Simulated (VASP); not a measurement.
The system is Si5PdW.

```
CELL_PARAMETERS angstrom
6.19000 -6.19000 0.00000
6.19000 6.19000 0.00000
0.00000 0.00000 2.69000
ATOMIC_POSITIONS crystal
Si 0.50000 0.50000 0.00000
Si 0.70500 0.93500 0.00000
Si 0.93500 0.70500 0.00000
Si 0.06500 0.29500 0.00000
Si 0.29500 0.06500 0.00000
Si 0.00000 0.00000 0.00000
Si 0.43500 0.79500 0.00000
Si 0.20500 0.56500 0.00000
Si 0.56500 0.20500 0.00000
Si 0.79500 0.43500 0.00000
Pd 0.32000 0.32000 0.50000
Pd 0.68000 0.68000 0.50000
W 0.82000 0.18000 0.50000
W 0.18000 0.82000 0.50000
```

* Program: VASP 6.6.1
* Task: relaxation of cell and atoms
* Functional: PBE
* Potentials or basis: VASP PAW PBE potentials, release 64 (Si, Pd, W_sv)
* Cutoff: 600 eV
* k mesh: 2 × 2 × 6
* Occupations: gaussian, width 0.2 eV
* Spin: no spin polarisation

At the start: pressure 3.3 GPa; volume 14.72 Å³/atom.

Where does the relaxation end?

Over 8 steps the energy falls by 55.4 meV/atom and the volume is 14.98 Å³/atom (+1.8 %); space group Cmmm (No. 65, to 0.1 Å) before and after.

The path:
```tsv
step	energy change (eV)	largest force (eV/Å)	pressure (GPa)	volume (Å³)
1	0.0000	0.2344	3.32	206.14
2	-0.5164	0.1490	-3.60	215.13
3	-0.5309	0.1224	-4.54	216.66
4	-0.7339	0.4641	1.29	207.89
5	-0.7492	0.3557	-0.04	209.67
6	-0.7680	0.1692	0.11	209.24
7	-0.7736	0.0901	0.31	208.84
8	-0.7759	0.0639	-0.35	209.79
```

Final structure:
```yaml
crystal:
  lattice:
    - [5.74978, -6.41206, 0.00000]
    - [5.74978, 6.41206, 0.00000]
    - [0.00000, 0.00000, 2.84513]
  atoms:
    - { symbol: Si, position: [0.50000, 0.50000, 0.00000] }
    - { symbol: Si, position: [0.70278, 0.93663, 0.00000] }
    - { symbol: Si, position: [0.93663, 0.70278, 0.00000] }
    - { symbol: Si, position: [0.06337, 0.29722, 0.00000] }
    - { symbol: Si, position: [0.29722, 0.06337, 0.00000] }
    - { symbol: Si, position: [0.00000, 0.00000, 0.00000] }
    - { symbol: Si, position: [0.43794, 0.79626, 0.00000] }
    - { symbol: Si, position: [0.20374, 0.56206, 0.00000] }
    - { symbol: Si, position: [0.56206, 0.20374, 0.00000] }
    - { symbol: Si, position: [0.79626, 0.43794, 0.00000] }
    - { symbol: Pd, position: [0.31754, 0.31754, 0.50000] }
    - { symbol: Pd, position: [0.68246, 0.68246, 0.50000] }
    - { symbol: W, position: [0.81738, 0.18262, 0.50000] }
    - { symbol: W, position: [0.18262, 0.81738, 0.50000] }
```

Caveat: the k points lie up to 0.37 Å⁻¹ apart in the final cell, too coarse for converged energies and pressures of a metal; the relaxation stopped at a loose force limit of 0.08 eV/Å, so its end isn't a converged minimum.

The PBE cell relaxation behind this (14 atoms in its input) took 39 min (wall time) on one MPI rank of virtual AMD Turin. The command was `mpirun -np 1 vasp_std > vasp.out`. The host was shared with other jobs.
